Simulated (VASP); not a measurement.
ZrO2:

```xyz
12
Lattice="5.1540 0.0000 0.0000 0.0000 5.2281 0.0000 -0.8739 0.0000 5.2576" Properties=species:S:1:pos:R:3 pbc="T T T"
Zr    3.0392    5.0078    4.1556
Zr    3.4761    2.8344    1.5268
Zr    0.8040    2.3937    3.7308
Zr    1.2409    0.2203    1.1020
O    -0.3807    0.8694    4.4365
O     0.0562    1.7447    1.8077
O     2.8196    1.3458    0.1125
O     1.8975    3.9599    2.5163
O     2.3827    1.2682    2.7413
O     1.4605    3.8823    5.1451
O     4.2239    3.4834    3.4499
O     4.6608    4.3587    0.8211
```

- Program: VASP 6.6.1
- Task: relaxation of cell and atoms
- Functional: PBE
- Potentials or basis: VASP PAW PBE potentials, release 64 (Zr_sv, O)
- Cutoff: 600 eV
- k mesh: 4 × 4 × 4
- Occupations: gaussian, width 0.1 eV
- Spin: no spin polarisation

At the start: pressure 3.5 GPa; volume 11.81 Å³/atom.

Problem. How do energy, volume and symmetry change on relaxing?

Solution. Over 7 steps the energy falls by 2.0 meV/atom and the volume is 12.00 Å³/atom (+1.6 %); space group P2_1/c (No. 14, to 0.05 Å).

The path:
| step | energy change (eV) | largest force (eV/Å) | pressure (GPa) | volume (Å³) |
| --- | --- | --- | --- | --- |
| 1 | 0.0000 | 0.0582 | 3.50 | 141.67 |
| 2 | 0.0266 | 0.2671 | -4.74 | 147.02 |
| 3 | -0.0231 | 0.0881 | 0.01 | 143.81 |
| 4 | -0.0231 | 0.0857 | 0.08 | 143.76 |
| 5 | -0.0239 | 0.0601 | 0.03 | 143.89 |
| 6 | -0.0240 | 0.0453 | 0.04 | 143.87 |
| 7 | -0.0245 | 0.0257 | -0.06 | 143.97 |

Final structure:
```
Zr O
1.0
     5.18207    0.00000   -0.00499
     0.00000    5.25376    0.00000
    -0.88372    0.00000    5.28895
Zr O
4 8
Direct
  0.72389 0.95716 0.79046
  0.72389 0.54284 0.29046
  0.27611 0.45716 0.70954
  0.27611 0.04284 0.20954
  0.06900 0.16640 0.84388
  0.06900 0.33360 0.34388
  0.55045 0.25760 0.02185
  0.44955 0.75760 0.47815
  0.55045 0.24240 0.52185
  0.44955 0.74240 0.97815
  0.93100 0.66640 0.65612
  0.93100 0.83360 0.15612
```

The PBE cell relaxation behind this (12 atoms in its input) took 26 min (wall time) on one MPI rank of Intel Xeon Platinum 8259CL (Skylake/Cascade Lake). Command: `mpirun -np 1 vasp_std > vasp.out`. The host was shared, so the time is rough.
